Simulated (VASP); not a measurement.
# BN (Fmm2) in VASP: single point with PBEsol

Aim: the single point of BN with PBEsol.

Everything below comes from runs of VASP 6.6.1. Logs are shortened: lines on timing, memory, paths and dates and some standing lists are left out, and cuts for length are marked.

### Step 1. The cell of the first run

It takes space group Fmm2 (No. 42, orthorhombic). Conventional cell: a = 2.503 Å, b = 6.991 Å, c = 4.332 Å, α = 90.00°, β = 90.00°, γ = 90.00°. B (site symmetry mm2) has 3 N at 1.44 Å within 1.9 Å. N (site symmetry mm2) has 3 B at 1.44 Å within 1.9 Å.

### Step 2. Single point, PBEsol

Input file INCAR:

```
  ALGO = Normal
  EDIFF = 1E-6
  ENCUT = 600
  GGA = PS
  GGA_COMPAT = F
  ISIF = 2
  ISMEAR = 0
  LASPH = T
  LCHARG = F
  LREAL = F
  LWAVE = F
  NBANDS = 11
  NELM = 120
  PREC = Accurate
  SIGMA = 0.01
```

Input file KPOINTS:

```
k-points
0
Gamma
  6 6 6
```

Input file POSCAR:

```
BN
1.0
    0.0000000000      3.4953160000      2.1660910000
    1.2516320000      0.0000000000      2.1660910000
    1.2516320000      3.4953160000      0.0000000000
B N
1 1
Direct
    0.0000490000      0.0000490000      0.9999510000
    0.6666666667      0.6666666667      0.3333333333
```

Potentials or basis: VASP PAW PBE potentials, release 64 (B, N).

Run with:

```bash
cat potpaw_PBE.64/B/POTCAR potpaw_PBE.64/N/POTCAR > POTCAR
mpirun -np 1 vasp_std > vasp.out
```

OUTCAR:

```text
EDIFF = 1E-6
   ENCUT = 600
   GGA = PS
   ISIF = 2
   ISMEAR = 0
   LASPH = T
   LREAL = F
   NELM = 120
   PREC = Accurate

 ion  position               nearest neighbor table
   1  0.000  0.000  1.000-   2 1.44   2 1.44   2 1.44
   2  0.667  0.667  0.333-   1 1.44   1 1.44   1 1.44

  LATTYP: Found a face centered orthorhombic cell.
 ALAT       =     2.5032640000
 B/A-ratio  =     1.7306133113
 C/A-ratio  =     2.7926067726

  Lattice vectors:

 A1 = (   0.0000000000,   3.4953160000,   2.1660910000)
 A2 = (  -1.2516320000,   3.4953160000,   0.0000000000)
 A3 = (  -1.2516320000,   0.0000000000,   2.1660910000)

Analysis of symmetry for initial positions (statically):
=====================================================================
 Subroutine PRICEL returns:
 Original cell was already a primitive cell.

 Routine SETGRP: Setting up the symmetry group for a
 face centered orthorhombic supercell.

 Subroutine GETGRP returns: Found  4 space group operations
 (whereof  4 operations were pure point group operations)
 out of a pool of  8 trial point group operations.

The static configuration has the point symmetry C_2v.

Analysis of symmetry for dynamics (positions and initial velocities):
=====================================================================
 Subroutine PRICEL returns:
 Original cell was already a primitive cell.

 Routine SETGRP: Setting up the symmetry group for a
 face centered orthorhombic supercell.

 Subroutine GETGRP returns: Found  4 space group operations
 (whereof  4 operations were pure point group operations)
 out of a pool of  8 trial point group operations.

The dynamic configuration has the point symmetry C_2v.

 Subroutine INISYM returns: Found  4 space group operations
 (whereof  4 operations are pure point group operations),
 and found     1 'primitive' translations

----------------------------------------------------------------------------------------

                                     Primitive cell

  volume of cell :      18.9526

  direct lattice vectors                    reciprocal lattice vectors
     0.000000000  3.495316000  2.166091000    -0.399478441  0.143048583  0.230830561
     1.251632000  0.000000000  2.166091000     0.399478441 -0.143048583  0.230830561
     1.251632000  3.495316000  0.000000000     0.399478441  0.143048583 -0.230830561

  length of vectors
     4.112077840  2.501705995  3.712656273     0.483041064  0.483041064  0.483041064

  position of ions in fractional coordinates (direct lattice)
     0.000049000  0.000049000  0.999951000
     0.666666667  0.666666667  0.333333333

  ion indices of the primitive-cell ions
   primitive index   ion index
                 1           1
                 2           2

----------------------------------------------------------------------------------------

 KPOINTS: k-points

Automatic generation of k-mesh.
 Grid dimensions read from file:
 generate k-points for:    6    6    6

 Generating k-lattice:

  Cartesian coordinates                     Fractional coordinates (reciprocal lattice)
    -0.066579740  0.023841430  0.038471760     0.166666667  0.000000000  0.000000000
     0.066579740 -0.023841430  0.038471760     0.000000000  0.166666667  0.000000000
     0.066579740  0.023841430 -0.038471760    -0.000000000 -0.000000000  0.166666667

  Length of vectors
     0.080506844  0.080506844  0.080506844

  Shift w.r.t. Gamma in fractional coordinates (k-lattice)
     0.000000000  0.000000000  0.000000000

 Subroutine IBZKPT returns following result:
 ===========================================

 Found     46 irreducible k-points:

 Following reciprocal coordinates:
            Coordinates               Weight
  0.000000  0.000000  0.000000      1.000000
  0.166667  0.000000  0.000000      8.000000
  0.333333  0.000000  0.000000      8.000000
  0.500000  0.000000  0.000000      4.000000
  0.166667  0.166667  0.000000      2.000000
  0.333333  0.166667  0.000000      8.000000
[... 16 lines left out ...]
 -0.166667  0.166667  0.166667      8.000000
  0.500000  0.333333  0.166667      4.000000
 [... further k-points ...]
   k-points           NKPTS =     46   k-points in BZ     NKDIM =     46   number of bands    NBANDS=     11
   number of dos      NEDOS =    301   number of ions     NIONS =      2
   total plane-waves  NPLWV =  21600
   dimension x,y,z NGX =    36 NGY =   20 NGZ =   30
   dimension x,y,z NGXF=    72 NGYF=   40 NGZF=   60
   ions per type =               1   1
   NGX,Y,Z   is equivalent  to a cutoff of  14.55, 13.29, 13.43 a.u.
   NGXF,Y,Z  is equivalent  to a cutoff of  29.11, 26.58, 26.87 a.u.
 SYSTEM =  unknown system
   PREC   = accura    normal or accurate (medium, high low for compatibility)
   ISTART =      0    job   : 0-new  1-cont  2-samecut
   ICHARG =      2    charge: 1-file 2-atom 10-const
   ISPIN  =      1    spin polarized calculation?
   LNONCOLLINEAR =      F non collinear calculations
   LSORBIT =      F    spin-orbit coupling
   LASPH  =      T    aspherical Exc in radial PAW
   ENCUT  =  600.0 eV  44.10 Ry    6.64 a.u.   8.21  5.00  7.42*2*pi/ulx,y,z
   NELM   =    120;   NELMIN=  2; NELMDL= -5     # of ELM steps
   EDIFF  = 0.1E-05   stopping-criterion for ELM
   LREAL  =      F    real-space projection
   EDIFFG = 0.1E-04   stopping-criterion for IOM
   NSW    =      0    number of steps for IOM
   IBRION =     -1    ionic relax: 0-MD 1-quasi-New 2-CG
   NFREE  =      0    steps in history (QN), initial steepest desc. (CG)
   ISIF   =      2    stress and relaxation
   ISYM   =      2    0-nonsym 1-usesym 2-fastsym
   POTIM  = 0.5000    time-step for ionic-motion
   TEBEG  =    0.0;   TEEND  =   0.0 temperature during run
   PSTRESS=    0.0 pullay stress
   NELECT =       8.0000    total number of electrons
   NUPDOWN=      -1.0000    fix difference up-down
   EMIN   =  10.00;   EMAX   =-10.00  energy-range for DOS
   EFERMI =   0.00;   METHOD = LEGACY
   ISMEAR =     0;   SIGMA  =   0.01  broadening in eV -4-tet -1-fermi 0-gaus
   EFERMI_NEDOS =   21; number of points for ismear=-14 and -15
   IALGO  =     38    algorithm
   IMIX   =      4    mixing-type and parameters
     AMIX     =   0.40;   BMIX     =  1.00
     AMIX_MAG =   1.60;   BMIX_MAG =  1.00
  volume/ion in A,a.u.               =       9.48        63.95
  Fermi-wavevector in a.u.,A,eV,Ry     =   1.228047  2.320672 20.518930  1.508099
  Thomas-Fermi vector in A             =   2.362987
   LORBIT       =      0    0 simple, 1 ext, 2 COOP (PROOUT), +10 PAW based schemes
   GGA     = PS    functional components
   LHFCALC =     F    Hartree Fock is set to
   AEXX    =    0.0000 exact exchange contribution
   IVDW    =     0    specifies the selected vdW correction
   LEPSILON=     F    determine dielectric tensor
   LRPA    =     F    only Hartree local field effects (RPA)
 non-spin polarized calculation
 Gauss-broadening in eV      SIGMA  =   0.01
  energy-cutoff  :      600.00
  volume of cell :       18.95
 maximum number of plane-waves:       650
 NGX is ok and might be reduce to    36
   NGX = 17   NGY =  9   NGZ = 15

 number of electron       8.0000000 magnetization

 Free energy of the ion-electron system (eV)
  ---------------------------------------------------
  ext. energy  EPLUGINS =         0.00000000
  ---------------------------------------------------
  free energy    TOTEN  =       -18.28644448 eV

  energy without entropy =      -18.28644448  energy(sigma->0) =      -18.28644448

 E-fermi :   1.9554     XC(G=0):  -9.9639

 val. band max:        1.8994496136   @ k =   0.5000  -0.3333   0.1667
 cond. band min:       5.6356552810   @ k =   0.0000   0.5000   0.5000
 fundamental gap:      3.7362056673
 Fermi energy:         1.9553530015

 k-point     1 :       0.0000    0.0000    0.0000
  band No.  band energies     occupation
      1     -15.9316      2.00000
      2      -2.6129      2.00000
      3       0.5016      2.00000
      4       0.5103      2.00000
      5       6.5679      0.00000
      6      13.3662      0.00000
      7      13.4250      0.00000
      8      14.8409      0.00000
      9      16.3070      0.00000
     10      27.2596      0.00000
     11      28.4712      0.00000

 k-point     2 :       0.1667    0.0000    0.0000
  band No.  band energies     occupation
      1     -15.3825      2.00000
      2      -2.0794      2.00000
      3      -1.4680      2.00000
      4      -0.3922      2.00000
      5       7.7191      0.00000
      6      13.0228      0.00000
      7      13.1737      0.00000
      8      15.5936      0.00000
      9      17.8664      0.00000
     10      24.1392      0.00000
     11      28.1416      0.00000

 k-point     3 :       0.3333    0.0000    0.0000
  band No.  band energies     occupation
      1     -13.9085      2.00000
      2      -5.0601      2.00000
      3      -1.7571      2.00000
      4      -0.5174      2.00000
      5       8.6859      0.00000
      6      10.8491      0.00000
      7      13.1189      0.00000
      8      19.5597      0.00000
      9      20.4244      0.00000
     10      21.0326      0.00000
     11      25.7399      0.00000

 k-point     4 :       0.5000    0.0000    0.0000
  band No.  band energies     occupation
      1     -12.7120      2.00000
      2      -7.1065      2.00000
      3      -2.3132      2.00000
      4       0.8744      2.00000
      5       6.4419      0.00000
      6      11.6511      0.00000
      7      15.0273      0.00000
      8      17.3374      0.00000
      9      21.4725      0.00000
     10      23.6298      0.00000
     11      24.9295      0.00000
[... 239 lines left out ...]
 k-point    22 :      -0.3333    0.1667    0.1667
  band No.  band energies     occupation
      1     -12.7840      2.00000
      2      -6.2819      2.00000
      3      -3.4812      2.00000
      4       0.4923      2.00000
      5       7.1987      0.00000
      6      13.6364      0.00000
      7      14.9862      0.00000
      8      16.9387      0.00000
      9      19.6890      0.00000
     10      22.2918      0.00000
     11      23.5571      0.00000

 k-point    23 :      -0.1667    0.1667    0.1667
  band No.  band energies     occupation
      1     -12.8403      2.00000
      2      -6.2604      2.00000
      3      -3.4679      2.00000
      4       1.0361      2.00000
      5       7.1050      0.00000
      6      12.1170      0.00000
      7      14.9042      0.00000
      8      16.1803      0.00000
      9      19.6632      0.00000
     10      23.1864      0.00000
     11      24.2959      0.00000

 k-point    24 :       0.5000    0.3333    0.1667
  band No.  band energies     occupation
      1     -13.9069      2.00000
      2      -5.1003      2.00000
      3      -1.7598      2.00000
      4      -0.4992      2.00000
      5       9.0401      0.00000
      6      10.8831      0.00000
      7      13.2362      0.00000
      8      18.3516      0.00000
      9      20.4537      0.00000
     10      22.4010      0.00000
     11      25.0033      0.00000

 [... further k-points ...]
[... 5 lines left out ...]
  --------------------------------------------------------------------------------------
  -------------------------------------------------------------------------------------
  Total        0.1189856     -0.0032665      0.1246274      0.0000000      0.0000000      0.0000000
  in kB       10.0585429     -0.2761348     10.5354777      0.0000000      0.0000000      0.0000000
  external PRESSURE =       6.7726286 kB  Pullay stress =       0.0000000 kB

 VOLUME and BASIS-vectors are now :
 -----------------------------------------------------------------------------
  energy-cutoff  :      600.00
  volume of cell :       18.95
      direct lattice vectors                 reciprocal lattice vectors
     0.000000000  3.495316000  2.166091000    -0.399478441  0.143048583  0.230830561
     1.251632000  0.000000000  2.166091000     0.399478441 -0.143048583  0.230830561
     1.251632000  3.495316000  0.000000000     0.399478441  0.143048583 -0.230830561

 POSITION                                       TOTAL-FORCE (eV/Angst)
 -----------------------------------------------------------------------------------
      1.25163      3.49532      0.00021         0.000000      0.000000      0.012367
      1.25163      3.49532      2.88812         0.000000      0.000000     -0.012367
 -----------------------------------------------------------------------------------
    total drift:                                0.000004     -0.000003     -0.000066

  FREE ENERGIE OF THE ION-ELECTRON SYSTEM (eV)
  ---------------------------------------------------
  free  energy   TOTEN  =       -18.2864444791 eV

  energy  without entropy=      -18.2864444791  energy(sigma->0) =      -18.28644448
```

Run time: 24 s. Hardware: 1 thread of Intel Xeon 8259CL, shared host; peak memory 0.15 GiB.

What came out:

```
Free energy            : -18.2864 eV
Pressure               : 0.7 GPa
Largest force          : 0.012 eV/Å
Band gap on the k mesh : 3.74 eV, indirect (least direct gap 4.49 eV)
```

Forces in eV/Å, atoms in the order of the input:
```
B    0.000  0.000  0.012
N    0.000  0.000 -0.012
```

Caveat: the k points lie up to 0.51 Å⁻¹ apart; the PAW data sets were made with another functional, which shifts forces and pressure a little.
